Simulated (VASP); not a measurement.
# Al4Ni (I4/m) in VASP: relaxation of cell and atoms with PBE

Aim: the relaxation of cell and atoms of Al4Ni with PBE.

Program: VASP 6.6.1. These are calculated values, not measurements. Logs are shortened: lines on timing, memory, paths and dates and some standing lists are left out, and cuts for length are marked.

## Step 1: The cell of the first run

It takes space group I4/m (No. 87, tetragonal). Conventional cell: a = 6.871 Å, b = 6.871 Å, c = 3.073 Å, α = 90.00°, β = 90.00°, γ = 90.00°. Al (site symmetry m) has 11 Al at 2.66 to 3.07 Å and 3 Ni at 2.66 to 3.07 Å within 3.5 Å. Within 3.5 Å of Ni (site symmetry 4/m) lie 12 Al at 2.66 to 3.07 Å and 2 Ni at 3.07 Å.

## Step 2: Relaxation of cell and atoms, PBE, collinear spin, ferromagnetic start

Contents of INCAR:

```
SYSTEM = Al4Ni
PREC = Accurate
ENCUT = 600
EDIFF = 1E-6
ISMEAR = 0
SIGMA = 0.1
LREAL = .False.
LASPH = .True.
NELM = 150
ALGO = Fast
ISIF = 3
LWAVE = .False.
LCHARG = .False.
ISPIN = 2
MAGMOM = 0 0 0 0 2
LORBIT = 11
LMAXMIX = 4
GGA = PE
IBRION = 2
NSW = 90
EDIFFG = -0.04
```

Contents of KPOINTS:

```
Automatic mesh
0
Gamma
  6 6 6
  0 0 0
```

Contents of POSCAR:

```
Al4Ni
1.0
   -3.4354201200      3.4354201200      1.5363665900
    3.4354201200     -3.4354201200      1.5363665900
    3.4354201200      3.4354201200     -1.5363665900
Al Ni
4 1
Direct
    0.9000000000      0.7000000000      0.6000000000
    0.1000000000      0.3000000000      0.4000000000
    0.7000000000      0.1000000000      0.8000000000
    0.3000000000      0.9000000000      0.2000000000
    0.5000000000      0.5000000000      0.0000000000
```

Potentials or basis: VASP PAW PBE potentials, release 64 (Al, Ni).

Started as:

```console
$ cat potpaw_PBE.64/Al/POTCAR potpaw_PBE.64/Ni/POTCAR > POTCAR
$ mpirun -np 1 vasp_std > vasp.out
```

OUTCAR:

```text
SYSTEM = Al4Ni
   PREC = Accurate
   ENCUT = 600
   EDIFF = 1E-6
   ISMEAR = 0
   LREAL = .False.
   LASPH = .True.
   NELM = 150
   ISIF = 3
   ISPIN = 2
   LORBIT = 11
   GGA = PE
   IBRION = 2
   NSW = 90
   EDIFFG = -0.04

 ion  position               nearest neighbor table
   1  0.900  0.700  0.600-   2 2.66   2 2.66   5 2.66   5 2.66   4 2.66   3 2.66   4 2.66   3 2.66
                             3 3.07   5 3.07   4 3.07   2 3.07
   2  0.100  0.300  0.400-   1 2.66   1 2.66   5 2.66   5 2.66   3 2.66   4 2.66   3 2.66   4 2.66
                             4 3.07   5 3.07   3 3.07   1 3.07
   3  0.700  0.100  0.800-   5 2.66   2 2.66   1 2.66   5 2.66   2 2.66   4 2.66   1 2.66   4 2.66
                             1 3.07   4 3.07   2 3.07   5 3.07
   4  0.300  0.900  0.200-   1 2.66   5 2.66   2 2.66   5 2.66   1 2.66   3 2.66   2 2.66   3 2.66
                             2 3.07   3 3.07   1 3.07   5 3.07
   5  0.500  0.500  0.000-   2 2.66   1 2.66   2 2.66   1 2.66   3 2.66   4 2.66   3 2.66   4 2.66
                             2 3.07   1 3.07   3 3.07   4 3.07

  LATTYP: Found a body centered tetragonal cell.
 ALAT       =     6.8708402400
 C/A-ratio  =     0.4472135973

  Lattice vectors:

 A1 = (  -3.4354201200,   3.4354201200,   1.5363665900)
 A2 = (   3.4354201200,  -3.4354201200,   1.5363665900)
 A3 = (   3.4354201200,   3.4354201200,  -1.5363665900)

Analysis of symmetry for initial positions (statically):
=====================================================================
 Subroutine PRICEL returns:
 Original cell was already a primitive cell.

 Routine SETGRP: Setting up the symmetry group for a
 body centered tetragonal supercell.

 Subroutine GETGRP returns: Found  8 space group operations
 (whereof  8 operations were pure point group operations)
 out of a pool of 16 trial point group operations.

The static configuration has the point symmetry C_4h.

Analysis of symmetry for dynamics (positions and initial velocities):
=====================================================================
 Subroutine PRICEL returns:
 Original cell was already a primitive cell.

 Routine SETGRP: Setting up the symmetry group for a
 body centered tetragonal supercell.

 Subroutine GETGRP returns: Found  8 space group operations
 (whereof  8 operations were pure point group operations)
 out of a pool of 16 trial point group operations.

The dynamic configuration has the point symmetry C_4h.

Analysis of structural, dynamic, and magnetic symmetry:
=====================================================================
 Subroutine PRICEL returns:
 Original cell was already a primitive cell.

 Routine SETGRP: Setting up the symmetry group for a
 body centered tetragonal supercell.

 Subroutine GETGRP returns: Found  8 space group operations
 (whereof  8 operations were pure point group operations)
 out of a pool of 16 trial point group operations.

The overall configuration has the point symmetry C_4h.

 Subroutine INISYM returns: Found  8 space group operations
 (whereof  8 operations are pure point group operations),
 and found     1 'primitive' translations

----------------------------------------------------------------------------------------

                                     Primitive cell

  volume of cell :      72.5295

  direct lattice vectors                    reciprocal lattice vectors
    -3.435420120  3.435420120  1.536366590     0.000000000  0.145542607  0.325443161
     3.435420120 -3.435420120  1.536366590     0.145542607  0.000000000  0.325443161
     3.435420120  3.435420120 -1.536366590     0.145542607  0.145542607  0.000000000

  length of vectors
     5.095551501  5.095551501  5.095551501     0.356505122  0.356505122  0.205828329

  position of ions in fractional coordinates (direct lattice)
     0.900000000  0.700000000  0.600000000
     0.100000000  0.300000000  0.400000000
     0.700000000  0.100000000  0.800000000
     0.300000000  0.900000000  0.200000000
     0.500000000  0.500000000  0.000000000

  ion indices of the primitive-cell ions
   primitive index   ion index
                 1           1
                 2           2
                 3           3
                 4           4
                 5           5

----------------------------------------------------------------------------------------

 KPOINTS: Automatic mesh

Automatic generation of k-mesh.
 Grid dimensions read from file:
 generate k-points for:    6    6    6

 Generating k-lattice:

  Cartesian coordinates                     Fractional coordinates (reciprocal lattice)
     0.000000000  0.024257101  0.054240527     0.166666667 -0.000000000  0.000000000
     0.024257101  0.000000000  0.054240527    -0.000000000  0.166666667  0.000000000
     0.024257101  0.024257101  0.000000000     0.000000000  0.000000000  0.166666667

  Length of vectors
     0.059417520  0.059417520  0.034304721

  Shift w.r.t. Gamma in fractional coordinates (k-lattice)
     0.000000000  0.000000000  0.000000000

 Subroutine IBZKPT returns following result:
 ===========================================

 Found     36 irreducible k-points:

 Following reciprocal coordinates:
            Coordinates               Weight
  0.000000  0.000000  0.000000      1.000000
  0.166667  0.000000  0.000000      8.000000
  0.333333 -0.000000  0.000000      8.000000
  0.500000 -0.000000  0.000000      4.000000
  0.166667  0.166667 -0.000000      8.000000
  0.333333  0.166667  0.000000      8.000000
[... 16 lines left out ...]
 -0.333333  0.333333 -0.166667      4.000000
 -0.166667  0.333333  0.166667      8.000000
 [... further k-points ...]
   k-points           NKPTS =     36   k-points in BZ     NKDIM =     36   number of bands    NBANDS=     16
   number of dos      NEDOS =    301   number of ions     NIONS =      5
   total plane-waves  NPLWV =  74088
   dimension x,y,z NGX =    42 NGY =   42 NGZ =   42
   dimension x,y,z NGXF=    84 NGYF=   84 NGZF=   84
   ions per type =               4   1
   NGX,Y,Z   is equivalent  to a cutoff of  13.70, 13.70, 13.70 a.u.
   NGXF,Y,Z  is equivalent  to a cutoff of  27.41, 27.41, 27.41 a.u.
 SYSTEM =  Al4Ni
   PREC   = accura    normal or accurate (medium, high low for compatibility)
   ISTART =      0    job   : 0-new  1-cont  2-samecut
   ICHARG =      2    charge: 1-file 2-atom 10-const
   ISPIN  =      2    spin polarized calculation?
   LNONCOLLINEAR =      F non collinear calculations
   LSORBIT =      F    spin-orbit coupling
   LASPH  =      T    aspherical Exc in radial PAW
   ENCUT  =  600.0 eV  44.10 Ry    6.64 a.u.  10.18 10.18 10.18*2*pi/ulx,y,z
   NELM   =    150;   NELMIN=  2; NELMDL= -5     # of ELM steps
   EDIFF  = 0.1E-05   stopping-criterion for ELM
   LREAL  =      F    real-space projection
   EDIFFG = -.4E-01   stopping-criterion for IOM
   NSW    =     90    number of steps for IOM
   IBRION =      2    ionic relax: 0-MD 1-quasi-New 2-CG
   NFREE  =      1    steps in history (QN), initial steepest desc. (CG)
   ISIF   =      3    stress and relaxation
   ISYM   =      2    0-nonsym 1-usesym 2-fastsym
   POTIM  = 0.5000    time-step for ionic-motion
   TEBEG  =    0.0;   TEEND  =   0.0 temperature during run
   PSTRESS=    0.0 pullay stress
   NELECT =      22.0000    total number of electrons
   NUPDOWN=      -1.0000    fix difference up-down
   EMIN   =  10.00;   EMAX   =-10.00  energy-range for DOS
   EFERMI =   0.00;   METHOD = LEGACY
   ISMEAR =     0;   SIGMA  =   0.10  broadening in eV -4-tet -1-fermi 0-gaus
   EFERMI_NEDOS =   21; number of points for ismear=-14 and -15
   IALGO  =     68    algorithm
   IMIX   =      4    mixing-type and parameters
     AMIX     =   0.40;   BMIX     =  1.00
     AMIX_MAG =   1.60;   BMIX_MAG =  1.00
  volume/ion in A,a.u.               =      14.51        97.89
  Fermi-wavevector in a.u.,A,eV,Ry     =   1.099962  2.078626 16.461901  1.209916
  Thomas-Fermi vector in A             =   2.236365
   LORBIT       =     11    0 simple, 1 ext, 2 COOP (PROOUT), +10 PAW based schemes
   GGA     = PE    functional components
   LHFCALC =     F    Hartree Fock is set to
   AEXX    =    0.0000 exact exchange contribution
   IVDW    =     0    specifies the selected vdW correction
   LEPSILON=     F    determine dielectric tensor
   LRPA    =     F    only Hartree local field effects (RPA)
 conjugate gradient relaxation of ions
 spin polarized calculation
 RMM-DIIS sequential band-by-band and
 Gauss-broadening in eV      SIGMA  =   0.10
  energy-cutoff  :      600.00
  volume of cell :       72.53
 maximum number of plane-waves:      2438
 NGX is ok and might be reduce to    42

--------------------------------------- Ionic step        1  -------------------------------------------

 number of electron      21.9999996 magnetization      -0.0020809

 number of electron      21.9999996 magnetization       0.0013913

 Free energy of the ion-electron system (eV)
  ---------------------------------------------------
  ext. energy  EPLUGINS =         0.00000000
  ---------------------------------------------------
  free energy    TOTEN  =       -20.55702427 eV

  energy without entropy =      -20.54771705  energy(sigma->0) =      -20.55237066

------------------------ aborting loop because EDIFF is reached ----------------------------------------

  FORCE on cell =-STRESS in cart. coord.  units (eV):
  Direction    XX          YY          ZZ          XY          YZ          ZX
  --------------------------------------------------------------------------------------
  -------------------------------------------------------------------------------------
  Total        0.6568192      0.6568192      1.8107018     -0.0000000      0.0000000      0.0000000
  in kB       14.5091473     14.5091473     39.9984310     -0.0000008      0.0000000      0.0000000
  external PRESSURE =      23.0055752 kB  Pullay stress =       0.0000000 kB
[... 102 lines left out ...]
  FREE ENERGIE OF THE ION-ELECTRON SYSTEM (eV)
  ---------------------------------------------------
  free  energy   TOTEN  =       -20.8626899717 eV

  energy  without entropy=      -20.8542238805  energy(sigma->0) =      -20.85845693

[... ionic steps 4 to 25 ...]

--------------------------------------- Ionic step       26  -------------------------------------------

 number of electron      22.0000004 magnetization       0.0000000

 number of electron      22.0000004 magnetization      -0.0000000
[... 79 lines left out ...]
 number of electron      22.0000005 magnetization      -0.0000000

 number of electron      22.0000005 magnetization       0.0000000

 Free energy of the ion-electron system (eV)
  ---------------------------------------------------
  ext. energy  EPLUGINS =         0.00000000
  ---------------------------------------------------
  free energy    TOTEN  =       -21.45169577 eV

  energy without entropy =      -21.44321149  energy(sigma->0) =      -21.44745363

 E-fermi :   8.3898     XC(G=0): -10.6346

 val. band max:        8.2429311561   @ k =   0.3333   0.3333   0.0000
 cond. band min:       8.4194502255   @ k =   0.5000  -0.0000   0.0000
 fundamental gap:      0.1765190695
 Fermi energy:         8.3897871620

 spin component 1

 k-point     1 :       0.0000    0.0000    0.0000
  band No.  band energies     occupation
      1      -2.6369      1.00000
      2       2.2138      1.00000
      3       2.2138      1.00000
      4       2.4365      1.00000
      5       2.6474      1.00000
      6       4.7114      1.00000
[... 433 lines left out ...]
      3       1.1093      1.00000
      4       3.3593      1.00000
      5       5.0116      1.00000
      6       5.1072      1.00000
[... 8 lines left out ...]
     15      13.2596      0.00000
     16      13.9057      0.00000

 [... further k-points ...]

 spin component 2

 k-point     1 :       0.0000    0.0000    0.0000
  band No.  band energies     occupation
      1      -2.6369      1.00000
      2       2.2138      1.00000
      3       2.2138      1.00000
      4       2.4365      1.00000
      5       2.6474      1.00000
      6       4.7114      1.00000
[... 433 lines left out ...]
      3       1.1093      1.00000
      4       3.3593      1.00000
      5       5.0116      1.00000
      6       5.1072      1.00000
[... 8 lines left out ...]
     15      13.2596      0.00000
     16      13.9057      0.00000

 [... further k-points ...]

------------------------ aborting loop because EDIFF is reached ----------------------------------------

  FORCE on cell =-STRESS in cart. coord.  units (eV):
  Direction    XX          YY          ZZ          XY          YZ          ZX
  --------------------------------------------------------------------------------------
  -------------------------------------------------------------------------------------
  Total        0.1793928      0.1793928      0.0589940     -0.0000000      0.0000000     -0.0000000
  in kB        3.7747442      3.7747442      1.2413392     -0.0000001      0.0000000     -0.0000000
  external PRESSURE =       2.9302758 kB  Pullay stress =       0.0000000 kB
[... 20 lines left out ...]
  FREE ENERGIE OF THE ION-ELECTRON SYSTEM (eV)
  ---------------------------------------------------
  free  energy   TOTEN  =       -21.4516957723 eV

  energy  without entropy=      -21.4432114853  energy(sigma->0) =      -21.44745363

 reached required accuracy - stopping structural energy minimisation

 total charge

# of ion       s       p       d       tot
------------------------------------------
    1        0.419   0.359   0.000   0.778
    2        0.419   0.359   0.000   0.778
    3        0.419   0.359   0.000   0.778
    4        0.419   0.359   0.000   0.778
    5        0.496   0.515   8.456   9.466
--------------------------------------------------
tot          2.170   1.952   8.456  12.578

 magnetization (x)

# of ion       s       p       d       tot
------------------------------------------
    1        0.000   0.000   0.000   0.000
    2        0.000   0.000   0.000   0.000
    3        0.000   0.000   0.000   0.000
    4        0.000   0.000   0.000   0.000
    5       -0.000  -0.000  -0.000  -0.000
--------------------------------------------------
tot         -0.000  -0.000  -0.000  -0.000
```

Run time: 58 min. Hardware: 1 thread of Intel Xeon Platinum 8259CL at 2.50GHz (Skylake/Cascade Lake), shared host; peak memory 0.4 GiB.

Results:

```yaml
Free_energy: -21.4517 eV
Relaxed_volume: 15.23 Å³/atom
Relaxed_cell: a = 5.506 Å, b = 5.506 Å, c = 5.506 Å, α = 93.37°, β = 93.37°, γ = 151.95°
Space_group_after_relaxing_to_0.1_Å: I4/m (No. 87)
Energy_gained_by_relaxing: 178.9 meV/atom
Ionic_steps: 28
Pressure_after_relaxing: 0.3 GPa
Largest_force_after_relaxing: 0.012 eV/Å
Band_gap_on_the_k_mesh: zero (filled and empty bands overlap)
Net_moment: 0.00 μB per cell
Valence_electrons_inside_the_program's_atomic_spheres: Al 0.78; Ni 9.47
```

Forces on the atoms (eV/Å):
```
Al  -0.002  0.012  0.000
Al   0.002 -0.012  0.000
Al  -0.012 -0.002  0.000
Al   0.012  0.002  0.000
Ni   0.000  0.000  0.000
```

Stress tensor (GPa, compression positive):
```
0.38 0.00 0.00
0.00 0.38 0.00
0.00 0.00 0.12
```

Step by step:
| step | energy change (eV) | largest force (eV/Å) | pressure (GPa) | volume (Å³) |
| --- | --- | --- | --- | --- |
| 1 | 0.0000 | 1.1539 | 2.30 | 72.53 |
| 2 | -0.2191 | 0.7470 | -1.11 | 74.73 |
| 3 | -0.3057 | 0.4693 | -3.93 | 77.49 |
| 4 | -0.3885 | 0.3811 | 1.07 | 73.69 |
| 5 | -0.3904 | 0.3671 | 0.52 | 74.12 |
| 6 | -0.4174 | 0.1966 | 0.26 | 74.24 |
| 7 | -0.4321 | 0.0306 | 0.03 | 74.43 |
| 8 | -0.4497 | 0.0600 | -0.09 | 74.51 |
| 9 | -0.5764 | 0.2024 | -0.32 | 74.65 |
| 10 | -0.8171 | 0.2665 | 0.42 | 74.42 |
| 11 | 0.6235 | 0.6727 | 16.35 | 71.84 |
| 12 | -0.8306 | 0.2819 | 0.47 | 74.34 |
| 13 | -0.8331 | 0.3114 | 0.92 | 74.28 |
| 14 | -0.8334 | 0.3332 | 1.03 | 74.24 |
| 15 | -0.8425 | 0.3479 | 0.70 | 74.64 |
| 16 | -0.8498 | 0.3616 | 0.14 | 75.37 |
| 17 | -0.8634 | 0.2766 | 0.00 | 75.69 |
| 18 | -0.8783 | 0.1129 | -0.41 | 76.38 |
| 19 | -0.8789 | 0.0933 | -0.50 | 76.56 |
| 20 | -0.8842 | 0.0785 | -0.11 | 76.17 |
| 21 | -0.8865 | 0.0756 | 0.41 | 75.70 |
| 22 | -0.8878 | 0.0612 | 0.01 | 75.96 |
| 23 | -0.8880 | 0.0561 | -0.17 | 76.10 |
| 24 | -0.8893 | 0.0507 | -0.17 | 76.09 |
| 25 | -0.8910 | 0.0809 | -0.08 | 76.07 |
| 26 | -0.8923 | 0.0590 | 0.16 | 75.98 |
| 27 | -0.8934 | 0.0167 | 0.47 | 75.78 |
| 28 | -0.8947 | 0.0121 | 0.29 | 76.14 |

Final structure:
```cif
data_structure
_symmetry_space_group_name_H-M 'P 1'
_symmetry_Int_Tables_number 1
_cell_length_a 5.5056
_cell_length_b 5.5056
_cell_length_c 5.5056
_cell_angle_alpha 93.368
_cell_angle_beta 93.368
_cell_angle_gamma 151.947
_cell_volume 76.14
loop_
_atom_site_label
_atom_site_type_symbol
_atom_site_fract_x
_atom_site_fract_y
_atom_site_fract_z
_atom_site_occupancy
Al1 Al 0.93812 0.72693 0.66505 1
Al2 Al 0.06188 0.27307 0.33495 1
Al3 Al 0.72693 0.06188 0.78881 1
Al4 Al 0.27307 0.93812 0.21119 1
Ni1 Ni 0.50000 0.50000 0.00000 1
```

Caveat: the k points lie up to 0.42 Å⁻¹ apart in the final cell, too coarse for converged energies and pressures of a metal; the moments typed at the start vanished in this run.

The gap in the log of VASP goes by the Fermi energy; the results here count the filled bands.